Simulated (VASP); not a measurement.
# TiAl (Pm) in VASP: single point with r2SCAN

Aim: the single point of TiAl with r2SCAN.

All numbers are computed with VASP 6.6.1; they aren't measurements. Logs are shortened: lines on timing, memory, paths and dates and some standing lists are left out, and cuts for length are marked.

### 1 The cell of the first run

The structure is monoclinic, space group Pm (No. 6). Conventional cell: a = 2.867 Å, b = 4.678 Å, c = 2.867 Å, α = 90.00°, β = 120.00°, γ = 90.00°. Within 3.6 Å of Ti (site symmetry m) lie 6 Al at 2.72 to 2.99 Å and 6 Ti at 2.87 Å. Al (site symmetry m) has 6 Ti at 2.72 to 2.99 Å and 6 Al at 2.87 Å within 3.6 Å.

### 2 Single point, r2SCAN (atom 1 (Ti) moved by (-0.200, -0.200) A along x and y)

Input file POSCAR:

```
TiAl
1.0
    2.8672622327      0.0000000000      0.0000000000
   -1.4336311163      2.4831219328      0.0000000000
    0.0000000000      0.0000000000      4.6780830000
Ti Al
1 1
Direct
   -0.1100248349     -0.0805437693      0.0000000000
    0.3333333333      0.6666666667      0.5000000000
```

Input file INCAR.step1:

```
SYSTEM = TiAl
PREC     = Accurate       ! precision mode
ENCUT    = 520            ! plane-wave cutoff, eV
ISMEAR   = 0              ! smearing method
SIGMA    = 0.15           ! smearing width, eV
LREAL    = .FALSE.        ! projectors in reciprocal space
LASPH    = .TRUE.         ! aspherical terms in the spheres
NELM     = 80             ! most SCF steps
NBANDS   = 14             ! bands
GGA      = PE             ! functional
ALGO     = Normal         ! electronic algorithm
EDIFF    = 1E-4           ! SCF threshold, eV
LWAVE    = .TRUE.         ! write WAVECAR
LCHARG   = .FALSE.        ! write CHGCAR
```

Input file INCAR.step2:

```
SYSTEM = TiAl
PREC     = Accurate       ! precision mode
ENCUT    = 520            ! plane-wave cutoff, eV
EDIFF    = 1E-7           ! SCF threshold, eV
ISMEAR   = 0              ! smearing method
SIGMA    = 0.15           ! smearing width, eV
LREAL    = .FALSE.        ! projectors in reciprocal space
LASPH    = .TRUE.         ! aspherical terms in the spheres
NELM     = 80             ! most SCF steps
ALGO     = Normal         ! electronic algorithm
ISIF     = 2              ! what is computed and relaxed
LWAVE    = .FALSE.        ! write WAVECAR
LCHARG   = .FALSE.        ! write CHGCAR
METAGGA  = R2SCAN         ! meta-GGA
LMIXTAU  = .TRUE.       
NBANDS   = 14             ! bands
ISTART   = 1
```

Input file KPOINTS:

```
Automatic mesh
0
G
  18 18 10
  0 0 0
```

Potentials or basis: VASP PAW PBE potentials, release 64 (Ti_sv, Al).

Launch:

```console
$ cat potpaw_PBE.64/Ti_sv/POTCAR potpaw_PBE.64/Al/POTCAR > POTCAR
$ cp INCAR.step1 INCAR
$ mpirun -np 1 vasp_std > vasp.out
$ cp INCAR.step2 INCAR
$ mpirun -np 1 vasp_std > vasp.out
```

OUTCAR:

```text
SYSTEM = TiAl
   PREC = Accurate
   ENCUT = 520
   EDIFF = 1E-7
   ISMEAR = 0
   LREAL = .FALSE.
   LASPH = .TRUE.
   NELM = 80
   ISIF = 2
   METAGGA = R2SCAN
   ISTART = 1

 ion  position               nearest neighbor table
   1  0.890  0.919  0.000-   2 2.72   2 2.72   2 2.92   2 2.92   2 2.99   2 2.99
   2  0.333  0.667  0.500-   1 2.72   1 2.72   1 2.92   1 2.92   1 2.99   1 2.99

  LATTYP: Found a hexagonal cell.
 ALAT       =     2.8672622327
 C/A-ratio  =     1.6315504549

  Lattice vectors:

 A1 = (   2.8672622327,   0.0000000000,   0.0000000000)
 A2 = (  -1.4336311163,   2.4831219328,   0.0000000000)
 A3 = (   0.0000000000,   0.0000000000,   4.6780830000)

Analysis of symmetry for initial positions (statically):
=====================================================================
 Subroutine PRICEL returns:
 Original cell was already a primitive cell.

 Routine SETGRP: Setting up the symmetry group for a
 hexagonal supercell.

 Subroutine GETGRP returns: Found  2 space group operations
 (whereof  2 operations were pure point group operations)
 out of a pool of 24 trial point group operations.

The static configuration has the point symmetry C_1h.

Analysis of symmetry for dynamics (positions and initial velocities):
=====================================================================
 Subroutine PRICEL returns:
 Original cell was already a primitive cell.

 Routine SETGRP: Setting up the symmetry group for a
 hexagonal supercell.

 Subroutine GETGRP returns: Found  2 space group operations
 (whereof  2 operations were pure point group operations)
 out of a pool of 24 trial point group operations.

The dynamic configuration has the point symmetry C_1h.

 Subroutine INISYM returns: Found  2 space group operations
 (whereof  2 operations are pure point group operations),
 and found     1 'primitive' translations

----------------------------------------------------------------------------------------

                                     Primitive cell

  volume of cell :      33.3068

  direct lattice vectors                    reciprocal lattice vectors
     2.867262233  0.000000000  0.000000000     0.348764751  0.201359423  0.000000000
    -1.433631116  2.483121933  0.000000000     0.000000000  0.402718846  0.000000000
     0.000000000  0.000000000  4.678083000     0.000000000  0.000000000  0.213762774

  length of vectors
     2.867262233  2.867262233  4.678083000     0.402718846  0.402718846  0.213762774

  position of ions in fractional coordinates (direct lattice)
     0.889975165  0.919456231  0.000000000
     0.333333333  0.666666667  0.500000000

  ion indices of the primitive-cell ions
   primitive index   ion index
                 1           1
                 2           2

----------------------------------------------------------------------------------------

 KPOINTS: Automatic mesh

Automatic generation of k-mesh.
 Grid dimensions read from file:
 generate k-points for:   18   18   10

 Generating k-lattice:

  Cartesian coordinates                     Fractional coordinates (reciprocal lattice)
     0.019375820  0.011186635  0.000000000     0.055555556  0.000000000  0.000000000
     0.000000000  0.022373269  0.000000000     0.000000000  0.055555556  0.000000000
     0.000000000  0.000000000  0.021376277     0.000000000  0.000000000  0.100000000

  Length of vectors
     0.022373269  0.022373269  0.021376277

  Shift w.r.t. Gamma in fractional coordinates (k-lattice)
     0.000000000  0.000000000  0.000000000

 Subroutine IBZKPT returns following result:
 ===========================================

 Found    984 irreducible k-points:

 Following reciprocal coordinates:
            Coordinates               Weight
  0.000000  0.000000  0.000000      1.000000
  0.055556 -0.000000  0.000000      2.000000
  0.000000  0.055556  0.000000      2.000000
 -0.055556  0.055556  0.000000      2.000000
  0.111111 -0.000000  0.000000      2.000000
  0.000000  0.111111  0.000000      2.000000
[... 16 lines left out ...]
  0.444444 -0.000000  0.000000      2.000000
  0.000000  0.444444  0.000000      2.000000
 [... further k-points ...]
   k-points           NKPTS =    984   k-points in BZ     NKDIM =    984   number of bands    NBANDS=     14
   number of dos      NEDOS =    301   number of ions     NIONS =      2
   total plane-waves  NPLWV =  20736
   dimension x,y,z NGX =    24 NGY =   24 NGZ =   36
   dimension x,y,z NGXF=    48 NGYF=   48 NGZF=   72
   ions per type =               1   1
   NGX,Y,Z   is equivalent  to a cutoff of  13.92, 13.92, 12.79 a.u.
   NGXF,Y,Z  is equivalent  to a cutoff of  27.83, 27.83, 25.59 a.u.
 SYSTEM =  TiAl
   PREC   = accura    normal or accurate (medium, high low for compatibility)
   ISTART =      1    job   : 0-new  1-cont  2-samecut
   ICHARG =      0    charge: 1-file 2-atom 10-const
   ISPIN  =      1    spin polarized calculation?
   LNONCOLLINEAR =      F non collinear calculations
   LSORBIT =      F    spin-orbit coupling
   LASPH  =      T    aspherical Exc in radial PAW
   ENCUT  =  520.0 eV  38.22 Ry    6.18 a.u.   5.33  5.33  8.70*2*pi/ulx,y,z
   NELM   =     80;   NELMIN=  2; NELMDL=  0     # of ELM steps
   EDIFF  = 0.1E-06   stopping-criterion for ELM
   LREAL  =      F    real-space projection
   EDIFFG = 0.1E-05   stopping-criterion for IOM
   NSW    =      0    number of steps for IOM
   IBRION =     -1    ionic relax: 0-MD 1-quasi-New 2-CG
   NFREE  =      0    steps in history (QN), initial steepest desc. (CG)
   ISIF   =      2    stress and relaxation
   ISYM   =      2    0-nonsym 1-usesym 2-fastsym
   POTIM  = 0.5000    time-step for ionic-motion
   TEBEG  =    0.0;   TEEND  =   0.0 temperature during run
   PSTRESS=    0.0 pullay stress
   NELECT =      15.0000    total number of electrons
   NUPDOWN=      -1.0000    fix difference up-down
   EMIN   =  10.00;   EMAX   =-10.00  energy-range for DOS
   EFERMI =   0.00;   METHOD = LEGACY
   ISMEAR =     0;   SIGMA  =   0.15  broadening in eV -4-tet -1-fermi 0-gaus
   EFERMI_NEDOS =   21; number of points for ismear=-14 and -15
   IALGO  =     38    algorithm
   IMIX   =      4    mixing-type and parameters
     AMIX     =   0.40;   BMIX     =  1.00
     AMIX_MAG =   1.60;   BMIX_MAG =  1.00
  volume/ion in A,a.u.               =      16.65       112.38
  Fermi-wavevector in a.u.,A,eV,Ry     =   1.254857  2.371335 21.424622  1.574665
  Thomas-Fermi vector in A             =   2.388641
   LORBIT       =      0    0 simple, 1 ext, 2 COOP (PROOUT), +10 PAW based schemes
   METAGGA = R2SCAN    functional components
   LHFCALC =     F    Hartree Fock is set to
   AEXX    =    0.0000 exact exchange contribution
   IVDW    =     0    specifies the selected vdW correction
   LEPSILON=     F    determine dielectric tensor
   LRPA    =     F    only Hartree local field effects (RPA)
 non-spin polarized calculation
 Gauss-broadening in eV      SIGMA  =   0.15
  energy-cutoff  :      520.00
  volume of cell :       33.31
 maximum number of plane-waves:       917
 NGX is ok and might be reduce to    24

 number of electron      15.0000000 magnetization

 Free energy of the ion-electron system (eV)
  ---------------------------------------------------
  ext. energy  EPLUGINS =         0.00000000
  ---------------------------------------------------
  free energy    TOTEN  =       -20.15070227 eV

  energy without entropy =      -20.12592434  energy(sigma->0) =      -20.13831331

 E-fermi :   7.8332     XC(G=0): -11.7449

 val. band max:        7.8326393180   @ k =   0.3333   0.2778   0.3000
 cond. band min:       7.8346378972   @ k =  -0.4444   0.3889   0.5000
 fundamental gap:      0.0019985792
 Fermi energy:         7.8331535138

 k-point     1 :       0.0000    0.0000    0.0000
  band No.  band energies     occupation
      1     -51.0063      2.00000
      2     -26.2832      2.00000
      3     -25.8623      2.00000
      4     -25.8458      2.00000
      5      -1.6170      2.00000
      6       5.4124      2.00000
      7       5.7524      2.00000
      8       9.2639      0.00000
      9       9.2919      0.00000
     10      10.8423      0.00000
     11      10.9836      0.00000
     12      12.0041      0.00000
     13      21.5152      0.00000
     14      21.6787      0.00000

 k-point     2 :       0.0556   -0.0000    0.0000
  band No.  band energies     occupation
      1     -51.0032      2.00000
      2     -26.2802      2.00000
      3     -25.8676      2.00000
      4     -25.8635      2.00000
      5      -1.5355      2.00000
      6       5.4991      2.00000
      7       5.7648      2.00000
      8       9.2093      0.00000
      9       9.3309      0.00000
     10      10.8586      0.00000
     11      10.9622      0.00000
     12      12.0258      0.00000
     13      20.1427      0.00000
     14      20.7801      0.00000

 k-point     3 :       0.0000    0.0556    0.0000
  band No.  band energies     occupation
      1     -51.0033      2.00000
      2     -26.2803      2.00000
      3     -25.8797      2.00000
      4     -25.8512      2.00000
      5      -1.5359      2.00000
      6       5.4997      2.00000
      7       5.7720      2.00000
      8       9.1847      0.00000
      9       9.3548      0.00000
     10      10.8199      0.00000
     11      10.9914      0.00000
     12      12.0189      0.00000
     13      20.1978      0.00000
     14      20.7673      0.00000
[... 324 lines left out ...]
 k-point    23 :       0.4444   -0.0000    0.0000
  band No.  band energies     occupation
      1     -50.9086      2.00000
      2     -26.4340      2.00000
      3     -26.1864      2.00000
      4     -25.9956      2.00000
      5       3.1569      2.00000
      6       5.6774      2.00000
      7       6.1352      2.00000
      8       6.8614      2.00000
      9      10.2900      0.00000
     10      11.9265      0.00000
     11      11.9749      0.00000
     12      12.3139      0.00000
     13      13.3131      0.00000
     14      16.3365      0.00000

 k-point    24 :       0.0000    0.4444    0.0000
  band No.  band energies     occupation
      1     -50.9090      2.00000
      2     -26.4436      2.00000
      3     -26.1881      2.00000
      4     -25.9815      2.00000
      5       3.1483      2.00000
      6       5.5505      2.00000
      7       6.4333      2.00000
      8       6.9448      2.00000
      9      10.1790      0.00000
     10      11.7946      0.00000
     11      11.9249      0.00000
     12      12.0502      0.00000
     13      13.2860      0.00000
     14      16.4018      0.00000

 [... further k-points ...]

------------------------ aborting loop because EDIFF is reached ----------------------------------------

  FORCE on cell =-STRESS in cart. coord.  units (eV):
  Direction    XX          YY          ZZ          XY          YZ          ZX
  --------------------------------------------------------------------------------------
  -------------------------------------------------------------------------------------
  Total        0.5402314     -0.7589700      0.0834284      0.5694616      0.0000000      0.0000000
  in kB       25.9870546    -36.5091562      4.0132029     27.3931296      0.0000000      0.0000000
  external PRESSURE =      -2.1696329 kB  Pullay stress =       0.0000000 kB

 VOLUME and BASIS-vectors are now :
 -----------------------------------------------------------------------------
  energy-cutoff  :      520.00
  volume of cell :       33.31
      direct lattice vectors                 reciprocal lattice vectors
     2.867262233  0.000000000  0.000000000     0.348764751  0.201359423  0.000000000
    -1.433631116  2.483121933  0.000000000     0.000000000  0.402718846  0.000000000
     0.000000000  0.000000000  4.678083000     0.000000000  0.000000000  0.213762774

 POSITION                                       TOTAL-FORCE (eV/Angst)
 -----------------------------------------------------------------------------------
      1.23363      2.28312      0.00000         0.606750      0.400529      0.000000
     -0.00000      1.65541      2.33904        -0.606750     -0.400529      0.000000
 -----------------------------------------------------------------------------------
    total drift:                                0.000156      0.000126     -0.000000

  FREE ENERGIE OF THE ION-ELECTRON SYSTEM (eV)
  ---------------------------------------------------
  free  energy   TOTEN  =       -20.1507022735 eV

  energy  without entropy=      -20.1259243375  energy(sigma->0) =      -20.13831331
```

Run time: 22 min. Hardware: 1 thread of Intel Xeon 6975P-C (Granite Rapids), shared host; peak memory 0.56 GiB.

What came out:

| Item | Value |
| --- | --- |
| Free energy | -20.1507 eV |
| Pressure | -0.2 GPa |
| Largest force | 0.727 eV/Å |
| Band gap on the k mesh | zero (an odd number of electrons rules out a gap without spin polarisation) |

Forces on the atoms (eV/Å):
```
Ti   0.607  0.401  0.000
Al  -0.607 -0.401  0.000
```

Stress tensor (GPa, compression positive):
```
 2.60  2.74  0.00
 2.74 -3.65  0.00
 0.00  0.00  0.40
```

Levels at points of the mesh, in eV from the Fermi level:
| k point | band 5 | band 6 | band 7 | band 8 | band 9 | band 10 | band 11 | band 12 |
| --- | --- | --- | --- | --- | --- | --- | --- | --- |
| (0.00, 0.00, 0.00) | -9.45 | -2.42 | -2.08 | 1.43 | 1.46 | 3.01 | 3.15 | 4.17 |
| (0.50, 0.00, 0.00) | -3.93 | -2.91 | -1.69 | -1.04 | 2.44 | 4.20 | 4.21 | 4.60 |
| (0.00, 0.50, 0.00) | -3.90 | -3.06 | -1.38 | -0.98 | 2.33 | 4.03 | 4.21 | 4.36 |
| (0.50, 0.50, 0.00) | -3.91 | -3.01 | -1.49 | -1.00 | 2.37 | 4.20 | 4.23 | 4.30 |
| (0.00, 0.00, 0.50) | -8.52 | -5.62 | -0.47 | 1.44 | 1.48 | 2.93 | 3.07 | 7.14 |
| (0.50, 0.00, 0.50) | -3.78 | -2.70 | -1.74 | 0.22 | 1.02 | 2.23 | 3.36 | 4.21 |
| (0.00, 0.50, 0.50) | -3.82 | -2.41 | -2.00 | 0.54 | 1.03 | 2.13 | 3.13 | 4.21 |
| (0.50, 0.50, 0.50) | -3.81 | -2.51 | -1.91 | 0.44 | 1.01 | 2.16 | 3.24 | 4.21 |

Caveat: the cell differs from its parent crystal (atom 1 (Ti) moved by (-0.200, -0.200) A along x and y); the stress differs along the axes, from -4 to 3 GPa; the PAW data sets were made with another functional, which shifts forces and pressure a little.
